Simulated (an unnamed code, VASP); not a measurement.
**SiC: VASP beside the unnamed code**

The input POSCAR:

```
SiC
1.0
    3.1230000000      0.0000000000      0.0000000000
   -1.5615000000      2.7045973360      0.0000000000
    0.0000000000      0.0000000000     28.0000000000
C Si
1 1
Direct
    0.3333333333      0.6666666667      0.5127500000
    0.6666666667      0.3333333333      0.4872500000
```

File INCAR.step1:

```
PREC     = Accurate       # precision mode
ENCUT    = 580            # plane-wave cutoff, eV
ISMEAR   = 0              # smearing method
SIGMA    = 0.02           # smearing width, eV
LREAL    = False          # projectors in reciprocal space
LASPH    = True           # aspherical terms in the spheres
NELM     = 120            # most SCF steps
LDIPOL   = True         
IDIPOL   = 3            
DIPOL    = 0.5 0.5 0.500
NBANDS   = 11             # bands
GGA      = PE             # functional
ALGO     = Normal         # electronic algorithm
EDIFF    = 1E-5           # SCF threshold, eV
LWAVE    = True           # write WAVECAR
LCHARG   = False          # write CHGCAR
GGA_COMPAT= False        
NELMDL   = -8
```

Contents of INCAR.step2:

```
PREC     = Accurate       # precision mode
ENCUT    = 580            # plane-wave cutoff, eV
EDIFF    = 1E-6           # SCF threshold, eV
ISMEAR   = 0              # smearing method
SIGMA    = 0.02           # smearing width, eV
LREAL    = False          # projectors in reciprocal space
LASPH    = True           # aspherical terms in the spheres
NELM     = 120            # most SCF steps
ALGO     = Normal         # electronic algorithm
ISIF     = 2              # what is computed and relaxed
LWAVE    = False          # write WAVECAR
LCHARG   = False          # write CHGCAR
LDIPOL   = True         
IDIPOL   = 3            
DIPOL    = 0.5 0.5 0.500
METAGGA  = R2SCAN         # meta-GGA
LMIXTAU  = True         
NBANDS   = 11             # bands
ISTART   = 1            
GGA_COMPAT= False
```

Contents of KPOINTS:

```
Automatic mesh
0
Gamma
  9 9 1
```

Input for the unnamed code:

```yaml
crystal:
  lattice:
    - [3.123, 0.0, 0.0]
    - [-1.5615, 2.704597336, 0.0]
    - [0.0, 0.0, 28.0]
  atoms:
    - { symbol: C, position: [0.3333333333, 0.6666666667, 0.51275] }
    - { symbol: Si, position: [0.6666666667, 0.3333333333, 0.48725] }
  periodic: [true, true, false]
basis:
  ecutwfc: 500
kpoints:
  mp_grid: { grid: [9, 9, 1] }
hamiltonian:
  xc: r2scan
scf:
  occupations: { method: gaussian, width: 0.02 }
output:
  forces: true
  stress: true
  eigenvalues: true
```

Alike in both runs: task single point; functional r2SCAN; k mesh 9 × 9 × 1; occupations gaussian, width 0.02 eV; no spin polarisation.

|  | VASP | unnamed code |
| --- | --- | --- |
| version | VASP 6.6.1 | unnamed code |
| potentials or method | VASP PAW PBE potentials, release 64 (C, Si), cutoff 580 eV | scalar-relativistic, plane waves, PAW |
| valence electrons in the cell | 8 | 8 |

The unnamed code gave:

| Quantity | Value |
| --- | --- |
| gap on the k mesh at the Fermi level (eV) | 0.98 |
| least direct gap on the mesh (eV) | 1.26 |
| rms of the force components (eV/Å) | 2.840 |

Task: What did VASP give for the same quantities?

Result: gap on the k mesh at the Fermi level (eV): 0.97; least direct gap on the mesh (eV): 1.24; rms of the force components (eV/Å): 2.844.

VASP's potentials were made for PBE, not for r2SCAN. Atom by atom the forces differ by 0.004 eV/Å (rms over components).

How long it took:

|  | VASP | unnamed code |
| --- | --- | --- |
| wall time | not given | 12 s |
| run on | 1 core | 1 thread |
| processor | Intel Xeon 6975P-C (Granite Rapids) | Arm Neoverse V1 |
| launch command | `mpirun -np 1 vasp_std > vasp.out` | `dft run input.yaml --threads 1 --pin off --max-ram 3072MiB --backend cpu --events-out ev --progress --plain --runs-dir out` |

Each time is that of a single run on a host shared with other jobs, which can slow it. A time includes anything else that the run computed. The unnamed code was a development build.
